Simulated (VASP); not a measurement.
# MgSe (F-43m) in VASP: a series of runs

MgSe is run at these levels: r2SCAN, PBE, LDA; tasks: single point.

Program: VASP 6.6.1. These are calculated values, not measurements. Logs are shortened: lines on timing, memory, paths and dates and some standing lists are left out, and cuts for length are marked.

### 1 The cell of the first run

Symmetry: F-43m, No. 216, cubic system. Conventional cell: a = 5.947 Å, b = 5.947 Å, c = 5.947 Å, α = 90.00°, β = 90.00°, γ = 90.00°. Mg (site symmetry -43m) has 4 Se at 2.58 Å within 3.4 Å. Se (site symmetry -43m) has 4 Mg at 2.58 Å within 3.4 Å.

### 2 Single point, r2SCAN

Input file POSCAR:

```
MgSe
1.0
    0.0000000000      2.9735406511      2.9735406511
    2.9735406511      0.0000000000      2.9735406511
    2.9735406511      2.9735406511      0.0000000000
Mg Se
1 1
Direct
    0.0000000000      0.0000000000      0.0000000000
    0.2500000000      0.2500000000      0.2500000000
```

Input file INCAR.step1:

```
ALGO = Normal
EDIFF = 1E-5
ENCUT = 660
GGA = PE
GGA_COMPAT = False
ISMEAR = 0
LASPH = True
LCHARG = False
LREAL = False
LWAVE = True
NBANDS = 11
NELM = 120
PREC = Accurate
SIGMA = 0.01
```

Input file INCAR.step2:

```
ALGO = Normal
EDIFF = 1E-6
ENCUT = 660
GGA_COMPAT = False
ISIF = 2
ISMEAR = 0
ISTART = 1
LASPH = True
LCHARG = False
LMIXTAU = True
LREAL = False
LWAVE = False
METAGGA = R2SCAN
NBANDS = 11
NELM = 120
PREC = Accurate
SIGMA = 0.01
```

Input file KPOINTS:

```
k-points
0
Gamma
  4 4 4
```

Potentials or basis: VASP PAW PBE potentials, release 64 (Mg, Se).

The run is started by

```sh
$ cat potpaw_PBE.64/Mg/POTCAR potpaw_PBE.64/Se/POTCAR > POTCAR
$ cp INCAR.step1 INCAR
$ mpirun -np 1 vasp_std > vasp.out
$ cp INCAR.step2 INCAR
$ mpirun -np 1 vasp_std > vasp.out
```

OUTCAR:

```text
EDIFF = 1E-6
   ENCUT = 660
   ISIF = 2
   ISMEAR = 0
   ISTART = 1
   LASPH = True
   LREAL = False
   METAGGA = R2SCAN
   NELM = 120
   PREC = Accurate

 ion  position               nearest neighbor table
   1  0.000  0.000  0.000-   2 2.58   2 2.58   2 2.58   2 2.58
   2  0.250  0.250  0.250-   1 2.58   1 2.58   1 2.58   1 2.58

  LATTYP: Found a face centered cubic cell.
 ALAT       =     5.9470813022

  Lattice vectors:

 A1 = (   0.0000000000,   2.9735406511,   2.9735406511)
 A2 = (   2.9735406511,   0.0000000000,   2.9735406511)
 A3 = (   2.9735406511,   2.9735406511,   0.0000000000)

Analysis of symmetry for initial positions (statically):
=====================================================================
 Subroutine PRICEL returns:
 Original cell was already a primitive cell.

 Routine SETGRP: Setting up the symmetry group for a
 face centered cubic supercell.

 Subroutine GETGRP returns: Found 24 space group operations
 (whereof 24 operations were pure point group operations)
 out of a pool of 48 trial point group operations.

The static configuration has the point symmetry T_d .

Analysis of symmetry for dynamics (positions and initial velocities):
=====================================================================
 Subroutine PRICEL returns:
 Original cell was already a primitive cell.

 Routine SETGRP: Setting up the symmetry group for a
 face centered cubic supercell.

 Subroutine GETGRP returns: Found 24 space group operations
 (whereof 24 operations were pure point group operations)
 out of a pool of 48 trial point group operations.

The dynamic configuration has the point symmetry T_d .

 Subroutine INISYM returns: Found 24 space group operations
 (whereof 24 operations are pure point group operations),
 and found     1 'primitive' translations

----------------------------------------------------------------------------------------

                                     Primitive cell

  volume of cell :      52.5838

  direct lattice vectors                    reciprocal lattice vectors
     0.000000000  2.973540651  2.973540651    -0.168149711  0.168149711  0.168149711
     2.973540651  0.000000000  2.973540651     0.168149711 -0.168149711  0.168149711
     2.973540651  2.973540651  0.000000000     0.168149711  0.168149711 -0.168149711

  length of vectors
     4.205221517  4.205221517  4.205221517     0.291243842  0.291243842  0.291243842

  position of ions in fractional coordinates (direct lattice)
     0.000000000  0.000000000  0.000000000
     0.250000000  0.250000000  0.250000000

  ion indices of the primitive-cell ions
   primitive index   ion index
                 1           1
                 2           2

----------------------------------------------------------------------------------------

 KPOINTS: k-points

Automatic generation of k-mesh.
 Grid dimensions read from file:
 generate k-points for:    4    4    4

 Generating k-lattice:

  Cartesian coordinates                     Fractional coordinates (reciprocal lattice)
    -0.042037428  0.042037428  0.042037428     0.250000000  0.000000000  0.000000000
     0.042037428 -0.042037428  0.042037428     0.000000000  0.250000000  0.000000000
     0.042037428  0.042037428 -0.042037428     0.000000000  0.000000000  0.250000000

  Length of vectors
     0.072810961  0.072810961  0.072810961

  Shift w.r.t. Gamma in fractional coordinates (k-lattice)
     0.000000000  0.000000000  0.000000000

 Subroutine IBZKPT returns following result:
 ===========================================

 Found      8 irreducible k-points:

 Following reciprocal coordinates:
            Coordinates               Weight
  0.000000  0.000000  0.000000      1.000000
  0.250000  0.000000  0.000000      8.000000
  0.500000  0.000000  0.000000      4.000000
  0.250000  0.250000  0.000000      6.000000
  0.500000  0.250000  0.000000     24.000000
 -0.250000  0.250000  0.000000     12.000000
  0.500000  0.500000  0.000000      3.000000
 -0.250000  0.500000  0.250000      6.000000
   k-points           NKPTS =      8   k-points in BZ     NKDIM =      8   number of bands    NBANDS=     11
   number of dos      NEDOS =    301   number of ions     NIONS =      2
   total plane-waves  NPLWV =  46656
   dimension x,y,z NGX =    36 NGY =   36 NGZ =   36
   dimension x,y,z NGXF=    72 NGYF=   72 NGZF=   72
   ions per type =               1   1
   NGX,Y,Z   is equivalent  to a cutoff of  14.23, 14.23, 14.23 a.u.
   NGXF,Y,Z  is equivalent  to a cutoff of  28.46, 28.46, 28.46 a.u.
 SYSTEM =  unknown system
   PREC   = accura    normal or accurate (medium, high low for compatibility)
   ISTART =      1    job   : 0-new  1-cont  2-samecut
   ICHARG =      0    charge: 1-file 2-atom 10-const
   ISPIN  =      1    spin polarized calculation?
   LNONCOLLINEAR =      F non collinear calculations
   LSORBIT =      F    spin-orbit coupling
   LASPH  =      T    aspherical Exc in radial PAW
   ENCUT  =  660.0 eV  48.51 Ry    6.96 a.u.   8.81  8.81  8.81*2*pi/ulx,y,z
   NELM   =    120;   NELMIN=  2; NELMDL=  0     # of ELM steps
   EDIFF  = 0.1E-05   stopping-criterion for ELM
   LREAL  =      F    real-space projection
   EDIFFG = 0.1E-04   stopping-criterion for IOM
   NSW    =      0    number of steps for IOM
   IBRION =     -1    ionic relax: 0-MD 1-quasi-New 2-CG
   NFREE  =      0    steps in history (QN), initial steepest desc. (CG)
   ISIF   =      2    stress and relaxation
   ISYM   =      2    0-nonsym 1-usesym 2-fastsym
   POTIM  = 0.5000    time-step for ionic-motion
   TEBEG  =    0.0;   TEEND  =   0.0 temperature during run
   PSTRESS=    0.0 pullay stress
   NELECT =       8.0000    total number of electrons
   NUPDOWN=      -1.0000    fix difference up-down
   EMIN   =  10.00;   EMAX   =-10.00  energy-range for DOS
   EFERMI =   0.00;   METHOD = LEGACY
   ISMEAR =     0;   SIGMA  =   0.01  broadening in eV -4-tet -1-fermi 0-gaus
   EFERMI_NEDOS =   21; number of points for ismear=-14 and -15
   IALGO  =     38    algorithm
   IMIX   =      4    mixing-type and parameters
     AMIX     =   0.40;   BMIX     =  1.00
     AMIX_MAG =   1.60;   BMIX_MAG =  1.00
  volume/ion in A,a.u.               =      26.29       177.43
  Fermi-wavevector in a.u.,A,eV,Ry     =   0.873952  1.651530 10.392024  0.763792
  Thomas-Fermi vector in A             =   1.993415
   LORBIT       =      0    0 simple, 1 ext, 2 COOP (PROOUT), +10 PAW based schemes
   METAGGA = R2SCAN    functional components
   LHFCALC =     F    Hartree Fock is set to
   AEXX    =    0.0000 exact exchange contribution
   IVDW    =     0    specifies the selected vdW correction
   LEPSILON=     F    determine dielectric tensor
   LRPA    =     F    only Hartree local field effects (RPA)
 non-spin polarized calculation
 Gauss-broadening in eV      SIGMA  =   0.01
  energy-cutoff  :      660.00
  volume of cell :       52.58
 maximum number of plane-waves:      2085
   NGX = 17   NGY = 17   NGZ = 17

 number of electron       8.0000000 magnetization

 Free energy of the ion-electron system (eV)
  ---------------------------------------------------
  ext. energy  EPLUGINS =         0.00000000
  ---------------------------------------------------
  free energy    TOTEN  =       -21.38250404 eV

  energy without entropy =      -21.38250404  energy(sigma->0) =      -21.38250404

 E-fermi :   0.4544     XC(G=0):  -8.5317

 val. band max:        0.3692264884   @ k =   0.0000   0.0000   0.0000
 cond. band min:       3.6820140091   @ k =   0.0000   0.0000   0.0000
 fundamental gap:      3.3127875207
 Fermi energy:         0.4544070164

 k-point     1 :       0.0000    0.0000    0.0000
  band No.  band energies     occupation
      1     -11.6296      2.00000
      2       0.3692      2.00000
      3       0.3692      2.00000
      4       0.3692      2.00000
      5       3.6820      0.00000
      6       8.1286      0.00000
      7       8.1286      0.00000
      8       8.1286      0.00000
      9      11.2970      0.00000
     10      11.2970      0.00000
     11      12.9797      0.00000

 k-point     2 :       0.2500    0.0000    0.0000
  band No.  band energies     occupation
      1     -11.3597      2.00000
      2      -1.5691      2.00000
      3       0.1734      2.00000
      4       0.1734      2.00000
      5       5.2032      0.00000
      6       8.1849      0.00000
      7       8.3743      0.00000
      8       8.3743      0.00000
      9      10.7625      0.00000
     10      10.7625      0.00000
     11      11.9947      0.00000

 k-point     3 :       0.5000    0.0000    0.0000
  band No.  band energies     occupation
      1     -11.0507      2.00000
      2      -2.8408      2.00000
      3       0.0011      2.00000
      4       0.0011      2.00000
      5       5.2661      0.00000
      6       7.8840      0.00000
      7       7.8840      0.00000
      8       9.1608      0.00000
      9      12.8514      0.00000
     10      13.8596      0.00000
     11      13.8596      0.00000

 k-point     4 :       0.2500    0.2500    0.0000
  band No.  band energies     occupation
      1     -11.2704      2.00000
      2      -1.4683      2.00000
      3      -0.2519      2.00000
      4      -0.2519      2.00000
      5       5.5141      0.00000
      6       6.6701      0.00000
      7       8.7790      0.00000
      8       9.7823      0.00000
      9       9.7823      0.00000
     10      12.3425      0.00000
     11      15.4696      0.00000

 k-point     5 :       0.5000    0.2500    0.0000
  band No.  band energies     occupation
      1     -10.9602      2.00000
      2      -2.3791      2.00000
      3      -1.0276      2.00000
      4      -0.4091      2.00000
      5       5.5149      0.00000
      6       7.3714      0.00000
      7       8.8415      0.00000
      8       9.6189      0.00000
      9      11.9678      0.00000
     10      13.8954      0.00000
     11      14.9599      0.00000

 k-point     6 :      -0.2500    0.2500    0.0000
  band No.  band energies     occupation
      1     -11.0630      2.00000
      2      -2.1503      2.00000
      3      -1.1067      2.00000
      4      -0.0195      2.00000
      5       6.5430      0.00000
      6       7.3032      0.00000
      7       8.4046      0.00000
      8       8.9646      0.00000
      9      10.3181      0.00000
     10      13.2045      0.00000
     11      14.5364      0.00000

 k-point     7 :       0.5000    0.5000    0.0000
  band No.  band energies     occupation
      1     -10.8610      2.00000
      2      -2.5564      2.00000
      3      -0.7500      2.00000
      4      -0.7500      2.00000
      5       4.2450      0.00000
      6       5.8672      0.00000
      7      12.0045      0.00000
      8      12.5765      0.00000
      9      12.5765      0.00000
     10      14.6896      0.00000
     11      14.6896      0.00000

 k-point     8 :      -0.2500    0.5000    0.2500
  band No.  band energies     occupation
      1     -10.8549      2.00000
      2      -2.0696      2.00000
      3      -1.5296      2.00000
      4      -1.0264      2.00000
      5       6.0179      0.00000
      6       8.2443      0.00000
      7       8.6057      0.00000
      8       8.6779      0.00000
      9      12.8437      0.00000
     10      14.1607      0.00000
     11      14.6397      0.00000

------------------------ aborting loop because EDIFF is reached ----------------------------------------

  FORCE on cell =-STRESS in cart. coord.  units (eV):
  Direction    XX          YY          ZZ          XY          YZ          ZX
  --------------------------------------------------------------------------------------
  -------------------------------------------------------------------------------------
  Total       -0.0376452     -0.0376452     -0.0376452     -0.0000000      0.0000000     -0.0000000
  in kB       -1.1470139     -1.1470139     -1.1470139     -0.0000000      0.0000000     -0.0000000
  external PRESSURE =      -1.1470139 kB  Pullay stress =       0.0000000 kB

 VOLUME and BASIS-vectors are now :
 -----------------------------------------------------------------------------
  energy-cutoff  :      660.00
  volume of cell :       52.58
      direct lattice vectors                 reciprocal lattice vectors
     0.000000000  2.973540651  2.973540651    -0.168149711  0.168149711  0.168149711
     2.973540651  0.000000000  2.973540651     0.168149711 -0.168149711  0.168149711
     2.973540651  2.973540651  0.000000000     0.168149711  0.168149711 -0.168149711

 POSITION                                       TOTAL-FORCE (eV/Angst)
 -----------------------------------------------------------------------------------
      0.00000      0.00000      0.00000        -0.000000     -0.000000     -0.000000
      1.48677      1.48677      1.48677         0.000000      0.000000      0.000000
 -----------------------------------------------------------------------------------
    total drift:                                0.000000      0.000000      0.000000

  FREE ENERGIE OF THE ION-ELECTRON SYSTEM (eV)
  ---------------------------------------------------
  free  energy   TOTEN  =       -21.3825040386 eV

  energy  without entropy=      -21.3825040386  energy(sigma->0) =      -21.38250404
```

Wall time 1.8 min (1 thread of AMD EPYC 7R13, shared host); peak memory 0.18 GiB.

Results:

```yaml
Free_energy: -21.3825 eV
Pressure: -0.1 GPa
Band_gap_on_the_k_mesh: 3.31 eV, direct
```

Levels at points of the mesh, in eV from the valence-band top:
```csv
k point,band 1,band 2,band 3,band 4,band 5,band 6,band 7,band 8,band 9
"(0.00, 0.00, 0.00)",-12.00,0.00,0.00,0.00,3.31,7.76,7.76,7.76,10.93
"(0.50, 0.00, 0.00)",-11.42,-3.21,-0.37,-0.37,4.90,7.51,7.51,8.79,12.48
"(0.50, 0.50, 0.00)",-11.23,-2.93,-1.12,-1.12,3.88,5.50,11.64,12.21,12.21
```

Caveat: the k points lie up to 0.46 Å⁻¹ apart; the PAW data sets were made with another functional, which shifts forces and pressure a little. r2SCAN opens gaps a little over a GGA but as a rule still falls short of measured ones.

### 3 Single point, PBE

Input file INCAR:

```
PREC     = Accurate       # precision mode
ENCUT    = 600            # plane-wave cutoff, eV
EDIFF    = 1E-6           # SCF threshold, eV
ISMEAR   = 0              # smearing method
SIGMA    = 0.01           # smearing width, eV
LREAL    = F              # projectors in reciprocal space
LASPH    = T              # aspherical terms in the spheres
NELM     = 120            # most SCF steps
ALGO     = Normal         # electronic algorithm
ISIF     = 2              # what is computed and relaxed
LWAVE    = F              # write WAVECAR
LCHARG   = F              # write CHGCAR
GGA      = PE             # functional
NBANDS   = 11             # bands
GGA_COMPAT= F
```

Input file KPOINTS:

```
Automatic mesh
0
Gamma
  4 4 4
```

POSCAR is that of step 2.

Potentials or basis: VASP PAW PBE potentials, release 64 (Mg, Se).

The run is started by

```sh
$ cat potpaw_PBE.64/Mg/POTCAR potpaw_PBE.64/Se/POTCAR > POTCAR
$ mpirun -np 1 vasp_std > vasp.out
```

It took 7.9 s on 1 thread of AMD EPYC 7R43 (Zen 3), shared host; peak memory 0.17 GiB.

Results (log left out):

* Free energy: -7.4944 eV
* Pressure: 1.2 GPa
* Band gap on the k mesh: 2.63 eV, direct

Levels at points of the mesh, in eV from the valence-band top:
```tsv
k point	band 2	band 3	band 4	band 5	band 6	band 7
(0.00, 0.00, 0.00)	0.00	0.00	0.00	2.63	7.10	7.10
(0.50, 0.00, 0.00)	-3.21	-0.37	-0.37	4.21	6.92	6.92
(0.50, 0.50, 0.00)	-2.94	-1.11	-1.11	3.43	4.88	10.71
```

Caveat: the k points lie up to 0.46 Å⁻¹ apart. PBE gaps usually lie below the measured ones, often by a third to a half.

(Part 1 of 3 ends here.)
